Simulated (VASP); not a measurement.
# MgTlBr3 (P4/mmm) in VASP: single point with HSE06

Aim: the single point of MgTlBr3 with HSE06.

Program: VASP 6.6.1. These are calculated values, not measurements. Logs are shortened: lines on timing, memory, paths and dates and some standing lists are left out, and cuts for length are marked.

## (1) The cell of the first run

It takes space group P4/mmm (No. 123, tetragonal). Conventional cell: a = 5.499 Å, b = 5.499 Å, c = 5.159 Å, α = 90.00°, β = 90.00°, γ = 90.00°. Tl (site symmetry 4/mmm) has 12 Br at 3.77 to 3.89 Å and 8 Mg at 4.67 Å and 2 Tl at 5.16 Å within 5.2 Å. Mg (site symmetry 4/mmm) has 6 Br at 2.58 to 2.75 Å within 3.4 Å. Br (site symmetry 4/mmm) has 2 Mg at 2.58 Å within 3.4 Å. Br (site symmetry mmm) has 2 Mg at 2.75 Å within 3.6 Å.

## (2) Single point, HSE06 (epitaxial xy strain +4.0%)

POSCAR reads:

```
MgTlBr3
1.0
    5.4985437928      0.0000000000      0.0000000000
    0.0000000000      5.4985437928      0.0000000000
    0.0000000000      0.0000000000      5.1586331392
Tl Mg Br
1 1 3
Direct
    0.0000000000      0.0000000000      0.0000000000
    0.5000000000      0.5000000000      0.5000000000
    0.5000000000      0.5000000000      0.0000000000
    0.5000000000      0.0000000000      0.5000000000
    0.0000000000      0.5000000000      0.5000000000
```

INCAR.step1 reads:

```
PREC = Accurate
ENCUT = 520
EDIFF = 1E-5
ISMEAR = 0
SIGMA = 0.01
LREAL = F
LASPH = T
NELM = 100
ALGO = Normal
ISIF = 2
LWAVE = T
LCHARG = F
NBANDS = 26
GGA = PE
KPAR = 4
```

INCAR.step2 reads:

```
PREC = Accurate
ENCUT = 520
EDIFF = 1E-7
ISMEAR = 0
SIGMA = 0.01
LREAL = F
LASPH = T
NELM = 100
ALGO = Normal
ISIF = 2
LWAVE = F
LCHARG = F
GGA = PE
LHFCALC = T
HFSCREEN = 0.2079
PRECFOCK = Fast
NBANDS = 26
ISTART = 1
KPAR = 4
```

KPOINTS reads:

```
regular mesh
0
Gamma
  4 4 4
```

Potentials or basis: VASP PAW PBE potentials, release 64 (Tl_d, Mg, Br).

Started as:

```bash
cat potpaw_PBE.64/Tl_d/POTCAR potpaw_PBE.64/Mg/POTCAR potpaw_PBE.64/Br/POTCAR > POTCAR
cp INCAR.step1 INCAR
mpirun -np 4 vasp_std > vasp.out
cp INCAR.step2 INCAR
mpirun -np 4 vasp_std > vasp.out
```

OUTCAR:

```text
PREC = Accurate
   ENCUT = 520
   EDIFF = 1E-7
   ISMEAR = 0
   LREAL = F
   LASPH = T
   NELM = 100
   ISIF = 2
   GGA = PE
   LHFCALC = T
   HFSCREEN = 0.2079
   PRECFOCK = Fast
   ISTART = 1

 ion  position               nearest neighbor table
   1  0.000  0.000  0.000-
   2  0.500  0.500  0.500-   3 2.58   3 2.58   5 2.75   4 2.75   4 2.75   5 2.75
   3  0.500  0.500  0.000-   2 2.58   2 2.58
   4  0.500  0.000  0.500-   2 2.75   2 2.75
   5  0.000  0.500  0.500-   2 2.75   2 2.75

  LATTYP: Found a simple tetragonal cell.
 ALAT       =     5.4985437928
 C/A-ratio  =     0.9381816957

  Lattice vectors:

 A1 = (   5.4985437928,   0.0000000000,   0.0000000000)
 A2 = (   0.0000000000,   5.4985437928,   0.0000000000)
 A3 = (   0.0000000000,   0.0000000000,   5.1586331392)

Analysis of symmetry for initial positions (statically):
=====================================================================
 Subroutine PRICEL returns:
 Original cell was already a primitive cell.

 Routine SETGRP: Setting up the symmetry group for a
 simple tetragonal supercell.

 Subroutine GETGRP returns: Found 16 space group operations
 (whereof 16 operations were pure point group operations)
 out of a pool of 16 trial point group operations.

The static configuration has the point symmetry D_4h.

Analysis of symmetry for dynamics (positions and initial velocities):
=====================================================================
 Subroutine PRICEL returns:
 Original cell was already a primitive cell.

 Routine SETGRP: Setting up the symmetry group for a
 simple tetragonal supercell.

 Subroutine GETGRP returns: Found 16 space group operations
 (whereof 16 operations were pure point group operations)
 out of a pool of 16 trial point group operations.

The dynamic configuration has the point symmetry D_4h.

 Subroutine INISYM returns: Found 16 space group operations
 (whereof 16 operations are pure point group operations),
 and found     1 'primitive' translations

----------------------------------------------------------------------------------------

                                     Primitive cell

  volume of cell :     155.9660

  direct lattice vectors                    reciprocal lattice vectors
     5.498543793  0.000000000  0.000000000     0.181866334  0.000000000  0.000000000
     0.000000000  5.498543793  0.000000000     0.000000000  0.181866334  0.000000000
     0.000000000  0.000000000  5.158633139     0.000000000  0.000000000  0.193849800

  length of vectors
     5.498543793  5.498543793  5.158633139     0.181866334  0.181866334  0.193849800

  position of ions in fractional coordinates (direct lattice)
     0.000000000  0.000000000  0.000000000
     0.500000000  0.500000000  0.500000000
     0.500000000  0.500000000  0.000000000
     0.500000000  0.000000000  0.500000000
     0.000000000  0.500000000  0.500000000

  ion indices of the primitive-cell ions
   primitive index   ion index
                 1           1
                 2           2
                 3           3
                 4           4
                 5           5

----------------------------------------------------------------------------------------

 KPOINTS: regular mesh

Automatic generation of k-mesh.
 Grid dimensions read from file:
 generate k-points for:    4    4    4

 Generating k-lattice:

  Cartesian coordinates                     Fractional coordinates (reciprocal lattice)
     0.045466583  0.000000000  0.000000000     0.250000000  0.000000000  0.000000000
     0.000000000  0.045466583  0.000000000     0.000000000  0.250000000  0.000000000
     0.000000000  0.000000000  0.048462450     0.000000000  0.000000000  0.250000000

  Length of vectors
     0.045466583  0.045466583  0.048462450

  Shift w.r.t. Gamma in fractional coordinates (k-lattice)
     0.000000000  0.000000000  0.000000000

 Subroutine IBZKPT returns following result:
 ===========================================

 Found     18 irreducible k-points:

 Following reciprocal coordinates:
            Coordinates               Weight
  0.000000  0.000000  0.000000      1.000000
  0.250000  0.000000  0.000000      4.000000
  0.500000  0.000000  0.000000      2.000000
  0.250000  0.250000  0.000000      4.000000
  0.500000  0.250000  0.000000      4.000000
  0.500000  0.500000  0.000000      1.000000
[... 10 lines left out ...]
  0.500000  0.250000  0.500000      4.000000
  0.500000  0.500000  0.500000      1.000000
   k-points           NKPTS =     18   k-points in BZ     NKDIM =     64   number of bands    NBANDS=     26
   number of dos      NEDOS =    301   number of ions     NIONS =      5
   total plane-waves  NPLWV =  70560
   dimension x,y,z NGX =    42 NGY =   42 NGZ =   40
   dimension x,y,z NGXF=    84 NGYF=   84 NGZF=   80
   ions per type =               1   1   3
   NGX,Y,Z   is equivalent  to a cutoff of  12.70, 12.70, 12.89 a.u.
   NGXF,Y,Z  is equivalent  to a cutoff of  25.40, 25.40, 25.78 a.u.
 SYSTEM =  unknown system
   PREC   = accura    normal or accurate (medium, high low for compatibility)
   ISTART =      1    job   : 0-new  1-cont  2-samecut
   ICHARG =      0    charge: 1-file 2-atom 10-const
   ISPIN  =      1    spin polarized calculation?
   LNONCOLLINEAR =      F non collinear calculations
   LSORBIT =      F    spin-orbit coupling
   LASPH  =      T    aspherical Exc in radial PAW
   ENCUT  =  520.0 eV  38.22 Ry    6.18 a.u.  10.22 10.22  9.59*2*pi/ulx,y,z
   NELM   =    100;   NELMIN=  2; NELMDL=  0     # of ELM steps
   EDIFF  = 0.1E-06   stopping-criterion for ELM
   LREAL  =      F    real-space projection
   EDIFFG = 0.1E-05   stopping-criterion for IOM
   NSW    =      0    number of steps for IOM
   IBRION =     -1    ionic relax: 0-MD 1-quasi-New 2-CG
   NFREE  =      0    steps in history (QN), initial steepest desc. (CG)
   ISIF   =      2    stress and relaxation
   ISYM   =      3    0-nonsym 1-usesym 2-fastsym
   POTIM  = 0.5000    time-step for ionic-motion
   TEBEG  =    0.0;   TEEND  =   0.0 temperature during run
   PSTRESS=    0.0 pullay stress
   NELECT =      36.0000    total number of electrons
   NUPDOWN=      -1.0000    fix difference up-down
   EMIN   =  10.00;   EMAX   =-10.00  energy-range for DOS
   EFERMI =   0.00;   METHOD = LEGACY
   ISMEAR =     0;   SIGMA  =   0.01  broadening in eV -4-tet -1-fermi 0-gaus
   EFERMI_NEDOS =   21; number of points for ismear=-14 and -15
   IALGO  =     38    algorithm
   IMIX   =      1    mixing-type and parameters
     AMIX     =   0.40;   BMIX     =  1.00
     AMIX_MAG =   1.60;   BMIX_MAG =  1.00
  volume/ion in A,a.u.               =      31.19       210.50
  Fermi-wavevector in a.u.,A,eV,Ry     =   1.004228  1.897716 13.721120  1.008474
  Thomas-Fermi vector in A             =   2.136830
   LORBIT       =      0    0 simple, 1 ext, 2 COOP (PROOUT), +10 PAW based schemes
   GGA     = PE    functional components
   LHFCALC =     T    Hartree Fock is set to
   PRECFOCK=fast      Normal, Fast or Accurate (Low or Medium for compatibility)
   ENCUT4O =  -1.0   cutoff for four orbital integrals eV
   NKREDX  =     1    reduce k-point grid by
   NKREDY  =     1    reduce k-point grid by
   NKREDZ  =     1    reduce k-point grid by
   AEXX    =    0.2500 exact exchange contribution
   HFSCREEN=    0.2079 screening length (either q_TF or 0.3 A-1)
   HFSCREENC=   0.2079 screening length for correlation (either q_TF or 0.3 A-1)
   ENCUTFOCK=  -1.0 apply spherical cutoff to Coloumb kernel
   IVDW    =     0    specifies the selected vdW correction
   LEPSILON=     F    determine dielectric tensor
   LRPA    =     F    only Hartree local field effects (RPA)
 non-spin polarized calculation
 Gauss-broadening in eV      SIGMA  =   0.01
  energy-cutoff  :      520.00
  volume of cell :      155.97
 maximum number of plane-waves:      4232
 NGX is ok and might be reduce to    42

 number of electron      35.9999999 magnetization

 Free energy of the ion-electron system (eV)
  ---------------------------------------------------
  ext. energy  EPLUGINS =         0.00000000
  ---------------------------------------------------
  free energy    TOTEN  =       -17.38498753 eV

  energy without entropy =      -17.38498753  energy(sigma->0) =      -17.38498753

 E-fermi :  -0.1060     XC(G=0):  -6.9037

 val. band max:       -0.1551292486   @ k =   0.5000   0.0000   0.5000
 cond. band min:       3.5857177841   @ k =   0.0000   0.0000   0.0000
 fundamental gap:      3.7408470327
 Fermi energy:        -0.1059580287

 k-point     1 :       0.0000    0.0000    0.0000
  band No.  band energies     occupation
      1     -15.0401      2.00000
      2     -14.2579      2.00000
      3     -14.1880      2.00000
      4     -11.0026      2.00000
      5     -11.0007      2.00000
      6     -10.9991      2.00000
[... 18 lines left out ...]
     25       8.0452      0.00000
     26       8.1951      0.00000

 k-point     2 :       0.2500    0.0000    0.0000
  band No.  band energies     occupation
      1     -14.9633      2.00000
      2     -14.3046      2.00000
      3     -14.2204      2.00000
      4     -11.0047      2.00000
      5     -11.0040      2.00000
      6     -11.0017      2.00000
[... 18 lines left out ...]
     25       8.9279      0.00000
     26       8.9898      0.00000

 k-point     3 :       0.5000    0.0000    0.0000
  band No.  band energies     occupation
      1     -14.8597      2.00000
      2     -14.4065      2.00000
      3     -14.2245      2.00000
      4     -11.0080      2.00000
      5     -11.0069      2.00000
      6     -11.0043      2.00000
[... 18 lines left out ...]
     25       9.7429      0.00000
     26      10.3927      0.00000

 k-point     4 :       0.2500    0.2500    0.0000
  band No.  band energies     occupation
      1     -14.8911      2.00000
      2     -14.3036      2.00000
      3     -14.2922      2.00000
      4     -11.0057      2.00000
      5     -11.0016      2.00000
      6     -11.0015      2.00000
[... 18 lines left out ...]
     25       9.2447      0.00000
     26       9.7622      0.00000

 k-point     5 :       0.5000    0.2500    0.0000
  band No.  band energies     occupation
      1     -14.7927      2.00000
      2     -14.3990      2.00000
      3     -14.2940      2.00000
      4     -11.0059      2.00000
      5     -11.0041      2.00000
      6     -11.0018      2.00000
[... 18 lines left out ...]
     25       9.5593      0.00000
     26      10.0325      0.00000

 k-point     6 :       0.5000    0.5000    0.0000
  band No.  band energies     occupation
      1     -14.6975      2.00000
      2     -14.3916      2.00000
      3     -14.3916      2.00000
      4     -11.0047      2.00000
      5     -11.0039      2.00000
      6     -11.0039      2.00000
[... 253 lines left out ...]
 k-point    15 :       0.5000    0.0000    0.5000
  band No.  band energies     occupation
      1     -14.6526      2.00000
      2     -14.4103      2.00000
      3     -14.3841      2.00000
      4     -11.0065      2.00000
      5     -11.0061      2.00000
      6     -11.0043      2.00000
[... 18 lines left out ...]
     25       9.7988      0.00000
     26      10.7132      0.00000

 k-point    16 :       0.2500    0.2500    0.5000
  band No.  band energies     occupation
      1     -14.6544      2.00000
      2     -14.5077      2.00000
      3     -14.2805      2.00000
      4     -11.0034      2.00000
      5     -11.0031      2.00000
      6     -10.9979      2.00000
[... 18 lines left out ...]
     25       9.5529      0.00000
     26      10.3924      0.00000

 k-point    17 :       0.5000    0.2500    0.5000
  band No.  band energies     occupation
      1     -14.6502      2.00000
      2     -14.3963      2.00000
      3     -14.3831      2.00000
      4     -11.0012      2.00000
      5     -11.0008      2.00000
      6     -10.9971      2.00000
[... 18 lines left out ...]
     25       9.7700      0.00000
     26      10.9456      0.00000

 k-point    18 :       0.5000    0.5000    0.5000
  band No.  band energies     occupation
      1     -14.6477      2.00000
      2     -14.3821      2.00000
      3     -14.3821      2.00000
      4     -10.9977      2.00000
      5     -10.9961      2.00000
      6     -10.9923      2.00000
[... 18 lines left out ...]
     25      10.5731      0.00000
     26      10.6930      0.00000

------------------------ aborting loop because EDIFF is reached ----------------------------------------

  FORCE on cell =-STRESS in cart. coord.  units (eV):
  Direction    XX          YY          ZZ          XY          YZ          ZX
  --------------------------------------------------------------------------------------
  -------------------------------------------------------------------------------------
  Total       -1.5413958     -1.5413958      0.2700007      0.0000000      0.0000000      0.0000000
  in kB      -15.8341493    -15.8341493      2.7736103      0.0000000      0.0000000      0.0000000
  external PRESSURE =      -9.6315627 kB  Pullay stress =       0.0000000 kB

 VOLUME and BASIS-vectors are now :
 -----------------------------------------------------------------------------
  energy-cutoff  :      520.00
  volume of cell :      155.97
      direct lattice vectors                 reciprocal lattice vectors
     5.498543793  0.000000000  0.000000000     0.181866334  0.000000000  0.000000000
     0.000000000  5.498543793  0.000000000     0.000000000  0.181866334  0.000000000
     0.000000000  0.000000000  5.158633139     0.000000000  0.000000000  0.193849800

 POSITION                                       TOTAL-FORCE (eV/Angst)
 -----------------------------------------------------------------------------------
      0.00000      0.00000      0.00000         0.000000      0.000000      0.000000
      2.74927      2.74927      2.57932         0.000000      0.000000      0.000000
      2.74927      2.74927      0.00000         0.000000      0.000000      0.000000
      2.74927      0.00000      2.57932         0.000000      0.000000      0.000000
      0.00000      2.74927      2.57932         0.000000      0.000000      0.000000
 -----------------------------------------------------------------------------------
    total drift:                               -0.000009     -0.000001      0.000122

  FREE ENERGIE OF THE ION-ELECTRON SYSTEM (eV)
  ---------------------------------------------------
  free  energy   TOTEN  =       -17.3849875341 eV

  energy  without entropy=      -17.3849875341  energy(sigma->0) =      -17.38498753
```

Run time: 18 min. Hardware: 4 MPI ranks of Intel Xeon Platinum 8259CL at 2.50GHz (Skylake/Cascade Lake), shared host; peak memory 0.44 GiB.

Results:

```
Free energy            : -17.3850 eV
Pressure               : -1.0 GPa
Band gap on the k mesh : 3.74 eV (least direct gap 4.30 eV)
```

Stress tensor (GPa, compression positive):
```
-1.58  0.00  0.00
 0.00 -1.58  0.00
 0.00  0.00  0.28
```

Caveat: the cell differs from its parent crystal (epitaxial xy strain +4.0%); the PAW data sets were made with another functional, which shifts forces and pressure a little; spin-orbit coupling is left out, which moves the levels of the heavy elements. A k mesh can miss the band edges.
